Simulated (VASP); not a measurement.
Runs of VASP 6.6.1 on Ti. The structure is that of space group Fd-3m (No. 227), or close to it. The cells are those of the table. This isn't the form of Ti at room conditions, which is hcp.

```tsv
cell	gap on the mesh (eV)	pressure (GPa)
a = 4.039 Å, angles 60.0°, 2 atoms	none	1.3
a = 4.148 Å, angles 60.0°, 2 atoms	none	-1.0
a = 4.251 Å, angles 60.0°, 2 atoms	none	-2.4
a = 4.200 Å, angles 60.0°, 2 atoms	none	(a)
```

Alike in all rows: task single point; level revPBE; potentials or basis VASP PAW PBE potentials, release 64 (Ti_sv); no spin polarisation; k mesh 11 × 11 × 11; cutoff (eV) 500; smearing fermi-dirac 0.1 eV.

**Question.** Estimate the missing entries.

**Answer.** (a) -1.8.

Caveats: the PAW data sets were made with another functional, which shifts forces and pressure a little.

A gap of «none» marks levels without a gap at the run's occupations.

Cost: 4 timed runs behind this (revPBE single point; inputs of 2 atoms) took 25 to 76 s of wall time each, on one MPI rank of Intel Xeon (Emerald Rapids) or Intel Xeon 8481C. Launch command: `mpirun -np 1 vasp_std > vasp.out`. The hosts were shared with other jobs.
